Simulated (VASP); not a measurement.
Write the native input for VASP 6.6.1 that does the following.

```
Task                               : single point
Functional                         : HSE06
Potentials or basis                : VASP PAW PBE potentials, release 64 (Ca_sv, O)
Cutoff                             : 520 eV
k mesh                             : 6 × 6 × 6
Occupations                        : gaussian, width 0.01 eV
Spin                               : no spin polarisation
Dipole correction                  : no
Grid for exact exchange (PRECFOCK) : Normal
Further INCAR settings             : ALGO = Normal; EDIFF = 1e-06; NBANDS = 15
Share of exact exchange            : 0.25
Screening parameter                : 0.2079 1/Å
```

CaO:

```
Ca O
1.0
     0.00000    2.39755    2.39755
     2.34432    0.00000    2.39755
     2.34432    2.39755    0.00000
Ca O
1 1
Direct
  0.00000 0.00000 0.00000
  0.50000 0.50000 0.50000
```

This cell differs from its parent crystal: uniaxial x strain -2.2%.

These files were run (other wordings do the same):

POSCAR

```
CaO
1.0
    0.0000000000      2.3975501188      2.3975501188
    2.3443245062      0.0000000000      2.3975501188
    2.3443245062      2.3975501188      0.0000000000
Ca O
1 1
Direct
    0.0000000000      0.0000000000      0.0000000000
    0.5000000000      0.5000000000      0.5000000000
```

INCAR.step1

```
PREC = Accurate ; ENCUT = 520
EDIFF = 1E-5 ; ISMEAR = 0
SIGMA = 0.01 ; LREAL = False
LASPH = True ; NELM = 80
ALGO = Normal ; ISIF = 2
LWAVE = True ; LCHARG = False
NBANDS = 15 ; GGA = PE
```

INCAR.step2

```
PREC = Accurate ; ENCUT = 520
EDIFF = 1E-6 ; ISMEAR = 0
SIGMA = 0.01 ; LREAL = False
LASPH = True ; NELM = 80
ALGO = Normal ; ISIF = 2
LWAVE = False ; LCHARG = False
GGA = PE ; LHFCALC = True
HFSCREEN = 0.2079 ; PRECFOCK = Normal
NBANDS = 15 ; ISTART = 1
```

KPOINTS

```
Automatic mesh
0
Gamma
  6 6 6
```

Potentials or basis: VASP PAW PBE potentials, release 64 (Ca_sv, O).

The run is started by

```console
$ cat potpaw_PBE.64/Ca_sv/POTCAR potpaw_PBE.64/O/POTCAR > POTCAR
$ cp INCAR.step1 INCAR
$ mpirun -np 1 vasp_std > vasp.out
$ cp INCAR.step2 INCAR
$ mpirun -np 1 vasp_std > vasp.out
```

Results of the run:

- Pressure: 3.9 GPa
- Band gap on the k mesh: 5.21 eV (least direct gap 5.69 eV)

Caveat: the cell differs from its parent crystal (uniaxial x strain -2.2%); the cell stands under pressure; the PAW data sets were made with another functional, which shifts forces and pressure a little.

Wall time 63 min on 1 thread of Intel(R) Xeon(R) Platinum 8259CL CPU @ 2.50GHz (Skylake/Cascade Lake) (shared host), peak memory 0.27 GiB.
